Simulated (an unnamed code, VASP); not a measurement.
Ba4Ge3S9Cl2: VASP beside the unnamed code

```xyz
36
Lattice="9.8200 0.0000 0.0000 -4.9100 8.5044 0.0000 0.0000 0.0000 12.0544" Properties=species:S:1:pos:R:3 pbc="T T T"
Ba    2.0520    7.8564    0.3017
Ba    4.0422    5.7053    6.3289
Ba   -2.9199    6.3533    0.3017
Ba    2.8580    0.6480    6.3289
Ba    0.8678    2.7991    0.3017
Ba    7.8299    2.1511    6.3289
Ba    4.9100    2.8348    2.5058
Ba    0.0000    5.6696    8.5330
Ge    7.0728    2.8261   10.3360
Ge    1.0889    7.5383    4.3088
Ge    3.8361    4.7122   10.3360
Ge   -2.1628    5.6782    4.3088
Ge    3.8211    0.9661   10.3360
Ge    1.0739    3.7922    4.3088
S     7.3390    2.8913    0.4515
S     1.1655    7.8014    6.4787
S     3.6465    4.9101    0.4515
S    -2.4290    5.6131    6.4787
S     3.7445    0.7030    0.4515
S     1.2635    3.5943    6.4787
S     7.0438    0.6140    3.2326
S     2.9902    6.4071    9.2598
S     5.7664    5.7931    3.2326
S    -2.1338    7.8904    9.2598
S     1.9198    2.0973    3.2326
S    -0.8564    2.7113    9.2598
S     5.9746    0.9687    9.5690
S     2.1484    5.6585    3.5418
S     5.9938    4.6898    9.5690
S    -1.0646    7.5357    3.5418
S     2.7616    2.8459    9.5690
S    -1.0838    3.8146    3.5418
Cl    0.0000    5.6696   11.6659
Cl    4.9100    2.8348    5.6387
Cl    0.0000    0.0000   -0.0980
Cl    0.0000    0.0000    5.9292
```

Alike in both runs: task electric field gradients; functional PBE; k mesh 3 × 3 × 2; no spin polarisation.

```csv
,VASP,unnamed code
version,VASP 6.6.1,unnamed code
potentials or method,"VASP PAW PBE potentials, release 64 (Ba_sv, Ge_d, S, Cl)","plane-wave PAW, scalar-relativistic"
plane-wave cutoff (eV),520,420
occupations,"gaussian, width 0.01 eV",fixed
valence electrons in the cell,300,300
```

The unnamed code gave:

| Property | Result |
| --- | --- |
| gap on the k mesh at the Fermi level (eV) | 2.52 |
| rms of the force components (eV/Å) | 0.002 |
| size of Vzz on the site where it differs most (V/Å²) | 162.8 |

Q: Estimate VASP's values.

A: gap on the k mesh at the Fermi level (eV): 2.53; rms of the force components (eV/Å): 0.027; size of Vzz on the site where it differs most (V/Å²): 158.1.

Atom by atom the forces differ by 0.027 eV/Å (rms over components).

Neither program's run includes spin-orbit coupling.

Cost of the runs:

|  | VASP | unnamed code |
| --- | --- | --- |
| wall time | not given | 8.8 min |
| run on | 1 MPI rank | 4 threads |
| processor | Intel Xeon Platinum 8481C (Sapphire Rapids) | Intel Xeon Platinum 8488C (Sapphire Rapids) |
| GPUs | 1 NVIDIA H100 GPU | none |
| launch command | `mpirun -np 1 vasp_std > vasp.out` | `dft run input.yaml --threads 4 --pin off --max-ram 8192MiB --backend cpu --events-out ev --progress --plain --runs-dir out` |

Each run was timed once on a host shared with other jobs, which can slow it. A time includes anything else that the run computed. The unnamed code was a development build.
